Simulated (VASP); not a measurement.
# Dy3GaS2 in VASP: a series of runs

The runs below take Dy3GaS2 through single point, relaxation of cell and atoms, with PBE.

All numbers are computed with VASP 6.6.1; they aren't measurements. Logs are shortened: lines on timing, memory, paths and dates and some standing lists are left out, and cuts for length are marked.

## (1) The cell of the first run

Symmetry: P4/mmm, No. 123, tetragonal system. Conventional cell: a = 4.978 Å, b = 4.978 Å, c = 9.457 Å, α = 90.00°, β = 90.00°, γ = 90.00°. Dy (site symmetry 4/mmm) has 4 S at 2.49 Å and 2 Dy at 3.20 Å within 3.3 Å. Within 4.1 Å of Dy (site symmetry 4mm) lie 2 Dy at 3.05 to 3.20 Å and 4 Ga at 3.84 Å and 4 S at 4.06 Å. Ga (site symmetry 4/mmm) has 8 Dy at 3.84 Å and 4 Ga at 4.98 Å within 5.0 Å. Within 3.3 Å of S (site symmetry mmm) lie 2 Dy at 2.49 Å.

The cell was generated, and may not be a known phase.

## (2) Single point, PBE

Contents of INCAR:

```
PREC = Accurate ; ENCUT = 500
EDIFF = 1E-6 ; ISMEAR = 0
SIGMA = 0.2 ; LREAL = F
LASPH = T ; NELM = 200
ALGO = Normal ; ISIF = 2
LWAVE = F ; LCHARG = T
GGA = PE ; LELF = T
LVHAR = T ; NBANDS = 35
GGA_COMPAT = F ; LMAXMIX = 6
```

Contents of KPOINTS:

```
regular mesh
0
Gamma
  4 4 2
```

Contents of POSCAR:

```
Dy3GaS2
1.0
    4.9784229830      0.0000000000      0.0000000000
    0.0000000000      4.9784229830      0.0000000000
    0.0000000000      0.0000000000      9.4569258250
Dy Ga S
3 1 2
Direct
    0.5000000000      0.5000000000      0.0000000000
    0.5000000000      0.5000000000      0.3387212838
    0.5000000000      0.5000000000      0.6612787162
    0.0000000000      0.0000000000      0.5000000000
    0.0000000000      0.5000000000      0.0000000000
    0.5000000000      0.0000000000      0.0000000000
```

Potentials or basis: VASP PAW PBE potentials, release 64 (Dy_3, Ga_d, S), 4f in core.

Started as:

```bash
> cat potpaw_PBE.64/Dy_3/POTCAR potpaw_PBE.64/Ga_d/POTCAR potpaw_PBE.64/S/POTCAR > POTCAR
> mpirun -np 1 vasp_std > vasp.out
```

OUTCAR:

```text
PREC = Accurate
   ENCUT = 500
   EDIFF = 1E-6
   ISMEAR = 0
   LREAL = F
   LASPH = T
   NELM = 200
   ISIF = 2
   GGA = PE

 ion  position               nearest neighbor table
   1  0.500  0.500  0.000-   5 2.49   6 2.49   6 2.49   5 2.49   2 3.20   3 3.20
   2  0.500  0.500  0.339-   3 3.05   1 3.20
   3  0.500  0.500  0.661-   2 3.05   1 3.20
   4  0.000  0.000  0.500-
   5  0.000  0.500  0.000-   1 2.49   1 2.49
   6  0.500  0.000  0.000-   1 2.49   1 2.49

  LATTYP: Found a simple tetragonal cell.
 ALAT       =     4.9784229830
 C/A-ratio  =     1.8995826303

  Lattice vectors:

 A1 = (   4.9784229830,   0.0000000000,   0.0000000000)
 A2 = (   0.0000000000,   4.9784229830,   0.0000000000)
 A3 = (   0.0000000000,   0.0000000000,   9.4569258250)

Analysis of symmetry for initial positions (statically):
=====================================================================
 Subroutine PRICEL returns:
 Original cell was already a primitive cell.

 Routine SETGRP: Setting up the symmetry group for a
 simple tetragonal supercell.

 Subroutine GETGRP returns: Found 16 space group operations
 (whereof 16 operations were pure point group operations)
 out of a pool of 16 trial point group operations.

The static configuration has the point symmetry D_4h.

Analysis of symmetry for dynamics (positions and initial velocities):
=====================================================================
 Subroutine PRICEL returns:
 Original cell was already a primitive cell.

 Routine SETGRP: Setting up the symmetry group for a
 simple tetragonal supercell.

 Subroutine GETGRP returns: Found 16 space group operations
 (whereof 16 operations were pure point group operations)
 out of a pool of 16 trial point group operations.

The dynamic configuration has the point symmetry D_4h.

 Subroutine INISYM returns: Found 16 space group operations
 (whereof 16 operations are pure point group operations),
 and found     1 'primitive' translations

----------------------------------------------------------------------------------------

                                     Primitive cell

  volume of cell :     234.3870

  direct lattice vectors                    reciprocal lattice vectors
     4.978422983  0.000000000  0.000000000     0.200866821  0.000000000  0.000000000
     0.000000000  4.978422983  0.000000000     0.000000000  0.200866821  0.000000000
     0.000000000  0.000000000  9.456925825     0.000000000  0.000000000  0.105742608

  length of vectors
     4.978422983  4.978422983  9.456925825     0.200866821  0.200866821  0.105742608

  position of ions in fractional coordinates (direct lattice)
     0.500000000  0.500000000  0.000000000
     0.500000000  0.500000000  0.338721284
     0.500000000  0.500000000  0.661278716
     0.000000000  0.000000000  0.500000000
     0.000000000  0.500000000  0.000000000
     0.500000000  0.000000000  0.000000000

  ion indices of the primitive-cell ions
   primitive index   ion index
                 1           1
                 2           2
                 3           3
                 4           4
                 5           5
                 6           6

----------------------------------------------------------------------------------------

 KPOINTS: regular mesh

Automatic generation of k-mesh.
 Grid dimensions read from file:
 generate k-points for:    4    4    2

 Generating k-lattice:

  Cartesian coordinates                     Fractional coordinates (reciprocal lattice)
     0.050216705  0.000000000  0.000000000     0.250000000  0.000000000  0.000000000
     0.000000000  0.050216705  0.000000000     0.000000000  0.250000000  0.000000000
     0.000000000  0.000000000  0.052871304     0.000000000  0.000000000  0.500000000

  Length of vectors
     0.050216705  0.050216705  0.052871304

  Shift w.r.t. Gamma in fractional coordinates (k-lattice)
     0.000000000  0.000000000  0.000000000

 Subroutine IBZKPT returns following result:
 ===========================================

 Found     12 irreducible k-points:

 Following reciprocal coordinates:
            Coordinates               Weight
  0.000000  0.000000  0.000000      1.000000
  0.250000  0.000000  0.000000      4.000000
  0.500000  0.000000  0.000000      2.000000
  0.250000  0.250000  0.000000      4.000000
  0.500000  0.250000  0.000000      4.000000
  0.500000  0.500000  0.000000      1.000000
  0.000000  0.000000  0.500000      1.000000
  0.250000  0.000000  0.500000      4.000000
  0.500000  0.000000  0.500000      2.000000
  0.250000  0.250000  0.500000      4.000000
  0.500000  0.250000  0.500000      4.000000
  0.500000  0.500000  0.500000      1.000000
   k-points           NKPTS =     12   k-points in BZ     NKDIM =     12   number of bands    NBANDS=     35
   number of dos      NEDOS =    301   number of ions     NIONS =      6
   total plane-waves  NPLWV =  90720
   dimension x,y,z NGX =    36 NGY =   36 NGZ =   70
   dimension x,y,z NGXF=    72 NGYF=   72 NGZF=  140
   ions per type =               3   1   2
   NGX,Y,Z   is equivalent  to a cutoff of  12.02, 12.02, 12.31 a.u.
   NGXF,Y,Z  is equivalent  to a cutoff of  24.04, 24.04, 24.61 a.u.
 SYSTEM =  unknown system
   PREC   = accura    normal or accurate (medium, high low for compatibility)
   ISTART =      0    job   : 0-new  1-cont  2-samecut
   ICHARG =      2    charge: 1-file 2-atom 10-const
   ISPIN  =      1    spin polarized calculation?
   LNONCOLLINEAR =      F non collinear calculations
   LSORBIT =      F    spin-orbit coupling
   LASPH  =      T    aspherical Exc in radial PAW
   ENCUT  =  500.0 eV  36.75 Ry    6.06 a.u.   9.08  9.08 17.24*2*pi/ulx,y,z
   NELM   =    200;   NELMIN=  2; NELMDL= -5     # of ELM steps
   EDIFF  = 0.1E-05   stopping-criterion for ELM
   LREAL  =      F    real-space projection
   EDIFFG = 0.1E-04   stopping-criterion for IOM
   NSW    =      0    number of steps for IOM
   IBRION =     -1    ionic relax: 0-MD 1-quasi-New 2-CG
   NFREE  =      0    steps in history (QN), initial steepest desc. (CG)
   ISIF   =      2    stress and relaxation
   ISYM   =      2    0-nonsym 1-usesym 2-fastsym
   POTIM  = 0.5000    time-step for ionic-motion
   TEBEG  =    0.0;   TEEND  =   0.0 temperature during run
   PSTRESS=    0.0 pullay stress
   NELECT =      52.0000    total number of electrons
   NUPDOWN=      -1.0000    fix difference up-down
   EMIN   =  10.00;   EMAX   =-10.00  energy-range for DOS
   EFERMI =   0.00;   METHOD = LEGACY
   ISMEAR =     0;   SIGMA  =   0.20  broadening in eV -4-tet -1-fermi 0-gaus
   EFERMI_NEDOS =   21; number of points for ismear=-14 and -15
   IALGO  =     38    algorithm
   IMIX   =      4    mixing-type and parameters
     AMIX     =   0.40;   BMIX     =  1.00
     AMIX_MAG =   1.60;   BMIX_MAG =  1.00
  volume/ion in A,a.u.               =      39.06       263.62
  Fermi-wavevector in a.u.,A,eV,Ry     =   0.991056  1.872824 13.363527  0.982192
  Thomas-Fermi vector in A             =   2.122770
   LORBIT       =      0    0 simple, 1 ext, 2 COOP (PROOUT), +10 PAW based schemes
   GGA     = PE    functional components
   LHFCALC =     F    Hartree Fock is set to
   AEXX    =    0.0000 exact exchange contribution
   IVDW    =     0    specifies the selected vdW correction
   LEPSILON=     F    determine dielectric tensor
   LRPA    =     F    only Hartree local field effects (RPA)
 non-spin polarized calculation
 Gauss-broadening in eV      SIGMA  =   0.20
  energy-cutoff  :      500.00
  volume of cell :      234.39
 maximum number of plane-waves:      5984
   NGX = 19   NGY = 19   NGZ = 35

 number of electron      52.0000001 magnetization

 Free energy of the ion-electron system (eV)
  ---------------------------------------------------
  ext. energy  EPLUGINS =         0.00000000
  ---------------------------------------------------
  free energy    TOTEN  =       -23.57812651 eV

  energy without entropy =      -23.40811836  energy(sigma->0) =      -23.49312244

 E-fermi :   1.1622     XC(G=0):  -7.8940

 val. band max:        1.1341012233   @ k =   0.5000   0.5000   0.0000
 cond. band min:       1.2466720368   @ k =   0.5000   0.0000   0.5000
 fundamental gap:      0.1125708135
 Fermi energy:         1.1622321821

 k-point     1 :       0.0000    0.0000    0.0000
  band No.  band energies     occupation
      1     -23.7467      2.00000
      2     -23.6780      2.00000
      3     -23.6780      2.00000
      4     -23.6069      2.00000
      5     -23.6069      2.00000
      6     -23.1883      2.00000
[... 27 lines left out ...]
     34       3.3599      0.00000
     35       3.3763      0.00000

 k-point     2 :       0.2500    0.0000    0.0000
  band No.  band energies     occupation
      1     -23.7464      2.00000
      2     -23.6815      2.00000
      3     -23.6777      2.00000
      4     -23.6098      2.00000
      5     -23.6066      2.00000
      6     -23.1880      2.00000
[... 27 lines left out ...]
     34       3.0413      0.00000
     35       3.0819      0.00000

 k-point     3 :       0.5000    0.0000    0.0000
  band No.  band energies     occupation
      1     -23.7460      2.00000
      2     -23.6849      2.00000
      3     -23.6775      2.00000
      4     -23.6127      2.00000
      5     -23.6064      2.00000
      6     -23.1878      2.00000
[... 27 lines left out ...]
     34       3.3866      0.00000
     35       3.4828      0.00000
[... 267 lines left out ...]
 k-point    11 :       0.5000    0.2500    0.5000
  band No.  band energies     occupation
      1     -23.7735      2.00000
      2     -23.6842      2.00000
      3     -23.6805      2.00000
      4     -23.6128      2.00000
      5     -23.6097      2.00000
      6     -23.1463      2.00000
[... 27 lines left out ...]
     34       3.6203      0.00000
     35       3.6558      0.00000

 k-point    12 :       0.5000    0.5000    0.5000
  band No.  band energies     occupation
      1     -23.7732      2.00000
      2     -23.6839      2.00000
      3     -23.6839      2.00000
      4     -23.6126      2.00000
      5     -23.6126      2.00000
      6     -23.1461      2.00000
[... 27 lines left out ...]
     34       3.1624      0.00000
     35       3.2506      0.00000

------------------------ aborting loop because EDIFF is reached ----------------------------------------

  FORCE on cell =-STRESS in cart. coord.  units (eV):
  Direction    XX          YY          ZZ          XY          YZ          ZX
  --------------------------------------------------------------------------------------
  -------------------------------------------------------------------------------------
  Total        0.1123538      0.1123538      0.5395206      0.0000000     -0.0000000     -0.0000000
  in kB        0.7680063      0.7680063      3.6879501      0.0000000     -0.0000000     -0.0000000
  external PRESSURE =       1.7413209 kB  Pullay stress =       0.0000000 kB

 VOLUME and BASIS-vectors are now :
 -----------------------------------------------------------------------------
  energy-cutoff  :      500.00
  volume of cell :      234.39
      direct lattice vectors                 reciprocal lattice vectors
     4.978422983  0.000000000  0.000000000     0.200866821  0.000000000  0.000000000
     0.000000000  4.978422983  0.000000000     0.000000000  0.200866821  0.000000000
     0.000000000  0.000000000  9.456925825     0.000000000  0.000000000  0.105742608

 POSITION                                       TOTAL-FORCE (eV/Angst)
 -----------------------------------------------------------------------------------
      2.48921      2.48921      0.00000         0.000000      0.000000      0.000000
      2.48921      2.48921      3.20326         0.000000      0.000000      0.033024
      2.48921      2.48921      6.25366         0.000000      0.000000     -0.033024
      0.00000      0.00000      4.72846         0.000000      0.000000      0.000000
      0.00000      2.48921      0.00000         0.000000      0.000000      0.000000
      2.48921      0.00000      0.00000         0.000000      0.000000      0.000000
 -----------------------------------------------------------------------------------
    total drift:                                0.000000      0.000000      0.000000

  FREE ENERGIE OF THE ION-ELECTRON SYSTEM (eV)
  ---------------------------------------------------
  free  energy   TOTEN  =       -23.5781265146 eV

  energy  without entropy=      -23.4081183648  energy(sigma->0) =      -23.49312244
```

It took 1.7 min on 1 thread of Intel Xeon Platinum 8488C (Sapphire Rapids), shared host; peak memory 0.34 GiB.

Results:

* Free energy: -23.5781 eV
* Pressure: 0.2 GPa
* Largest force: 0.033 eV/Å
* Band gap on the k mesh: zero (bands 26 and 27 overlap by 0.21 eV)

Forces on the atoms (eV/Å):
```
Dy   0.000  0.000  0.000
Dy   0.000  0.000  0.033
Dy   0.000  0.000 -0.033
Ga   0.000  0.000  0.000
S    0.000  0.000  0.000
S    0.000  0.000  0.000
```

Stress tensor (GPa, compression positive):
```
0.08 0.00 0.00
0.00 0.08 0.00
0.00 0.00 0.37
```

Levels at points of the mesh, in eV from the Fermi level:
```
           k point  band 22  band 23  band 24  band 25  band 26  band 27  band 28  band 29  band 30  band 31
(0.00, 0.00, 0.00)    -1.26    -0.57    -0.12    -0.12     0.13     0.13     0.22     0.79     1.11     1.11
(0.50, 0.00, 0.00)    -1.74    -1.27    -0.97    -0.63     0.15     0.48     0.66     0.69     0.81     1.23
(0.50, 0.50, 0.00)    -2.48    -1.48    -1.24    -1.24    -0.03     0.56     1.23     1.23     1.34     1.73
(0.00, 0.00, 0.50)    -1.30    -0.19    -0.14    -0.14    -0.05    -0.05     0.23     0.48     1.17     1.17
(0.50, 0.00, 0.50)    -1.36    -1.28    -0.94    -0.33     0.08     0.11     0.22     0.44     0.80     0.82
(0.50, 0.50, 0.50)    -2.50    -1.24    -1.24    -0.93     0.09     0.19     0.56     1.52     1.82     1.82
```

Caveat: spin-orbit coupling is left out, which moves the levels of the heavy elements; the 4f electrons are frozen in the core, so they carry no moment and show no levels; the run has no spin polarisation. With open d or f shells a metallic result of PBE can be an artefact of self-interaction; +U or a hybrid may open a gap.

## (3) Relaxation of cell and atoms, PBE

This run uses another cell than the first one, of 26.51 Å³/atom.

Contents of INCAR:

```
SYSTEM = Dy3GaS2
ALGO = Normal
EDIFF = 1E-7
EDIFFG = -0.08
ENCUT = 500
GGA = PE
GGA_COMPAT = .False.
IBRION = 2
ISIF = 3
ISMEAR = 0
LASPH = .True.
LCHARG = .False.
LMAXMIX = 6
LREAL = .False.
LWAVE = .False.
NELM = 200
NELMIN = 4
NSW = 36
PREC = Accurate
SIGMA = 0.2
```

Contents of KPOINTS:

```
k-points
0
Gamma
  3 3 3
  0 0 0
```

Contents of POSCAR:

```
Dy3GaS2
1.0
    3.5400158200     -3.5837119400      0.0000000000
    3.5400158200      3.5837119400      0.0000000000
    0.0000000000      0.0000000000      6.2687124800
Dy Ga S
3 1 2
Direct
    0.0000000000      0.5000000000      0.0000000000
    0.5000000000      0.0000000000      0.0000000000
    0.5000000000      0.5000000000      0.0000000000
    0.0000000000      0.0000000000      0.0000000000
    0.5000000000      0.5000000000      0.6721851600
    0.5000000000      0.5000000000      0.3278148400
```

Potentials or basis: VASP PAW PBE potentials, release 64 (Dy_3, Ga_d, S), 4f in core.

Started as:

```bash
> cat potpaw_PBE.64/Dy_3/POTCAR potpaw_PBE.64/Ga_d/POTCAR potpaw_PBE.64/S/POTCAR > POTCAR
> mpirun -np 1 vasp_std > vasp.out
```

Wall time 7.8 min (1 thread of Intel Xeon Platinum 8488C (Sapphire Rapids), shared host); peak memory 0.29 GiB.

The run converged. Its results:

| Item | Value |
| --- | --- |
| Free energy | -22.5103 eV |
| Relaxed volume | 43.34 Å³/atom |
| Relaxed cell | a = 6.084 Å, b = 6.084 Å, c = 7.028 Å, α = 90.00°, β = 90.00°, γ = 91.01° |
| Space group after relaxing (to 0.1 Å) | Cmmm (No. 65) |
| Energy gained by relaxing | 1155.3 meV/atom |
| Ionic steps | 11 |
| Pressure after relaxing | 0.0 GPa |
| Largest force after relaxing | 0.029 eV/Å |
| Band gap on the k mesh | zero (bands 26 and 27 overlap by 0.25 eV) |

Forces on the atoms (eV/Å):
```
Dy   0.000  0.000  0.000
Dy   0.000  0.000  0.000
Dy   0.000  0.000  0.000
Ga   0.000  0.000  0.000
S    0.000  0.000 -0.029
S    0.000  0.000  0.029
```

Stress tensor (GPa, compression positive):
```
-0.12  0.00  0.00
 0.00  0.05  0.00
 0.00  0.00  0.04
```

The path:
```tsv
step	energy change (eV)	largest force (eV/Å)	pressure (GPa)	volume (Å³)
1	0.0000	7.2532	31.54	159.05
2	-5.2309	1.9683	-1.54	310.96
3	-6.1376	0.8419	2.17	233.61
4	-6.1429	1.1248	1.15	243.54
5	-6.1491	1.0088	1.58	239.12
6	-6.8415	0.7975	-0.01	258.16
7	-6.9028	0.4675	-0.57	268.98
8	-6.9109	0.5774	-0.43	266.04
9	-6.9294	0.1770	-0.13	261.54
10	-6.9298	0.0940	-0.18	262.15
11	-6.9317	0.0287	-0.01	260.07
```

Final structure:
```
Dy Ga S
1.0
     4.26368   -4.33965    0.00000
     4.26368    4.33965    0.00000
     0.00000    0.00000    7.02773
Dy Ga S
3 1 2
Direct
  0.00000 0.50000 0.00000
  0.50000 0.00000 0.00000
  0.50000 0.50000 0.00000
  0.00000 0.00000 0.00000
  0.50000 0.50000 0.64275
  0.50000 0.50000 0.35725
```

Levels at points of the mesh, in eV from the Fermi level:
```tsv
k point	band 24	band 25	band 26	band 27	band 28	band 29
(0.00, 0.00, 0.00)	-1.32	-1.01	0.30	0.31	0.46	0.60
```

Caveat: the k points lie up to 0.34 Å⁻¹ apart in the final cell; the volume moved by over 15 % at a fixed basis, so the end points are rough; spin-orbit coupling is left out, which moves the levels of the heavy elements; the 4f electrons are frozen in the core, so they carry no moment and show no levels; the run has no spin polarisation.

The gap in the log of VASP goes by the Fermi energy; the results here count the filled bands.